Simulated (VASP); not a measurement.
A run of VASP 6.6.1 is set up as follows.

Contents of INCAR:

```
  PREC = Accurate
  ENCUT = 840
  EDIFF = 1E-6
  ISMEAR = 0
  SIGMA = 0.02
  LREAL = F
  LASPH = T
  NELM = 120
  ALGO = Normal
  ISIF = 2
  LWAVE = F
  LCHARG = T
  GGA = PE
  LELF = T
  LVHAR = T
  NBANDS = 33
  GGA_COMPAT = F
```

Contents of KPOINTS:

```
Automatic mesh
0
Gamma
  6 6 8
```

File POSCAR:

```
MgF2
1.0
    4.4863175560      0.0000000000      0.0000000000
    0.0000000000      4.4863175560      0.0000000000
    0.0000000000      0.0000000000      2.9843098227
Mg F
2 4
Direct
    0.0000000000      0.0000000000      0.0000000000
    0.5000000000      0.5000000000      0.5000000000
    0.3017591895      0.3017591895      0.0000000000
    0.1982408105      0.8017591895      0.5000000000
    0.6982408105      0.6982408105      0.0000000000
    0.8017591895      0.1982408105      0.5000000000
```

Potentials or basis: VASP PAW PBE potentials, release 64 (Mg_sv, F).

The run is started by

```bash
$ cat potpaw_PBE.64/Mg_sv/POTCAR potpaw_PBE.64/F/POTCAR > POTCAR
$ mpirun -np 1 vasp_std > vasp.out
```

Estimate the pressure.

15.6 GPa.

What does it give for the band gap on the k mesh?

7.70 eV.

Predict the largest force.

0.009 eV/Å.

Forces in eV/Å, atoms in the order of the input:
```
Mg   0.000  0.000  0.000
Mg   0.000  0.000  0.000
F   -0.006 -0.006  0.000
F    0.006 -0.006  0.000
F    0.006  0.006  0.000
F   -0.006  0.006  0.000
```

Caveat: the cell stands under pressure. A k mesh can miss the band edges.

The PBE single point behind this (6 atoms in its input) took 2 min of wall time on one MPI rank of Intel Xeon Platinum 8375C (Ice Lake). The host was shared with other jobs.
